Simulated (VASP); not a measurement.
**CaH20Cl2O10: single point with LDA**

The system is CaH20Cl2O10.

```
O H Ca Cl
1.0
     7.80683    0.00000    0.00000
     0.00000    7.80683    0.00000
     0.00000    0.00000    7.80683
O H Ca Cl
10 20 1 2
Direct
  0.86410 0.82105 0.54729
  0.14006 0.10059 0.90693
  0.93051 0.52674 0.40921
  0.62576 0.42950 0.46976
  0.87056 0.00646 0.21052
  0.32342 0.25323 0.55360
  0.65740 0.71332 0.19259
  0.49627 0.23218 0.19351
  0.94771 0.49864 0.02578
  0.72576 0.23807 0.87303
  0.74503 0.86007 0.53775
  0.93291 0.89711 0.61919
  0.19456 0.02099 0.83769
  0.23494 0.16559 0.95797
  0.03576 0.59433 0.37595
  0.85346 0.56535 0.49977
  0.62964 0.53127 0.53170
  0.52172 0.35756 0.48405
  0.96977 0.93152 0.23236
  0.79871 0.91981 0.26484
  0.36829 0.11519 0.55909
  0.21573 0.20857 0.49061
  0.64046 0.74874 0.07670
  0.54144 0.71732 0.25877
  0.36184 0.24486 0.23444
  0.47916 0.10425 0.14777
  0.08710 0.49855 0.11662
  0.98440 0.53830 0.92089
  0.69439 0.24598 0.75178
  0.84600 0.22131 0.86987
  0.76445 0.40568 0.19392
  0.21785 0.61887 0.26486
  0.37949 0.87394 0.64852
```

```yaml
Program: VASP 6.6.1
Task: single point
Functional: LDA
Potentials_or_basis: VASP PAW LDA potentials, release 64 (O, H, Ca_sv, Cl)
Cutoff: 520 eV
k_mesh: 1 × 1 × 1
Occupations: fermi-dirac, width 0.02 eV
Spin: no spin polarisation
```

```yaml
Pressure: -1.9 GPa
Largest_force: 5.165 eV/Å
Band_gap_on_the_k_mesh: 2.72 eV
```

Forces in eV/Å, atoms in the order of the input:
```
O   -0.208 -0.288 -0.212
O   -1.403  2.373  2.312
O   -1.323 -1.843 -0.517
O    0.524 -2.582 -1.935
O    0.477 -0.344  0.354
O   -0.480 -3.896 -1.700
O   -1.421 -0.803  2.450
O   -4.234 -2.950 -0.226
O    2.142 -1.215  3.723
O   -1.454  0.367  0.049
H    0.124  0.390  0.522
H   -0.356  0.064 -0.002
H    1.713 -2.362 -2.193
H   -0.298  0.037 -0.341
H   -0.321  0.343  0.781
H    1.006  0.645 -0.066
H   -0.840  1.994  1.585
H   -0.906  0.369  0.460
H    0.910  0.719 -0.540
H   -1.391 -0.023  0.076
H   -0.315  2.061  0.832
H    1.209  1.533  0.975
H   -0.436  0.533 -1.083
H    1.427 -0.122 -1.360
H    3.574  0.472 -0.438
H    1.077  2.763  0.731
H   -1.885  1.247 -0.983
H    1.026  1.042 -2.864
H   -0.317  0.118  0.134
H    2.002 -0.421  0.154
Ca  -1.114 -0.439  0.952
Cl   1.269 -0.261 -1.387
Cl   0.224  0.477 -0.240
```

Stress tensor (GPa, compression positive):
```
-2.16 -0.22 -1.95
-0.22 -2.89 -0.74
-1.95 -0.74 -0.50
```

Levels at points of the mesh, in eV from the valence-band top:
```csv
k point,band 49,band 50,band 51,band 52,band 53,band 54,band 55,band 56
"(0.00, 0.00, 0.00)",-0.82,-0.29,-0.23,0.00,2.72,4.45,4.97,5.37
```

Wall time 85 s on 1 thread of Intel Xeon 8481C (shared host), peak memory 0.37 GiB.

Caveat: the k points lie up to 0.80 Å⁻¹ apart; the atoms stand as in a frame of molecular dynamics.
